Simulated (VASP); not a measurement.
Here is a VASP 6.6.1 calculation.

The input INCAR:

```
PREC = Accurate
ENCUT = 500
EDIFF = 1E-6
ISMEAR = 0
SIGMA = 0.2
LREAL = F
LASPH = T
NELM = 120
ALGO = Normal
ISIF = 2
LWAVE = F
LCHARG = T
GGA = PE
LELF = T
LVHAR = T
NBANDS = 42
GGA_COMPAT = F
```

The input KPOINTS:

```
regular mesh
0
Gamma
  3 3 3
```

POSCAR

```
Sn2GeTe4
1.0
    3.1835107410      1.8380007816      5.7687922980
   -3.1835107410      1.8380007816      5.7687922980
    0.0000000000     -3.6760015682      5.7687922964
Sn Ge Te
2 1 4
Direct
    0.6690393830      0.6690393830      0.6690393830
    0.3309606170      0.3309606170      0.3309606170
    0.5000000000      0.5000000000      0.5000000000
    0.0000000000      0.0000000000      0.5000000000
    0.5000000000      0.0000000000      0.0000000000
    0.0000000000      0.5000000000      0.0000000000
    0.0000000000      0.0000000000      0.0000000000
```

Potentials or basis: VASP PAW PBE potentials, release 64 (Sn_d, Ge_d, Te).

Command:

```console
$ cat potpaw_PBE.64/Sn_d/POTCAR potpaw_PBE.64/Ge_d/POTCAR potpaw_PBE.64/Te/POTCAR > POTCAR
$ mpirun -np 1 vasp_std > vasp.out
```

(1) Estimate the largest force.

(2) Predict the band gap on the k mesh.

(3) Estimate the pressure.

Results:

(1) 0.003 eV/Å.

(2) zero (bands 33 and 34 overlap by 0.53 eV).

(3) -0.1 GPa.

Caveat: the k points lie up to 0.40 Å⁻¹ apart, too coarse for converged energies and pressures of a metal; spin-orbit coupling is left out, which moves the levels of the heavy elements.

The PBE single point behind this (7 atoms in its input) took 79 s on one MPI rank of Intel Xeon (Emerald Rapids). The host was shared, so the time is rough.
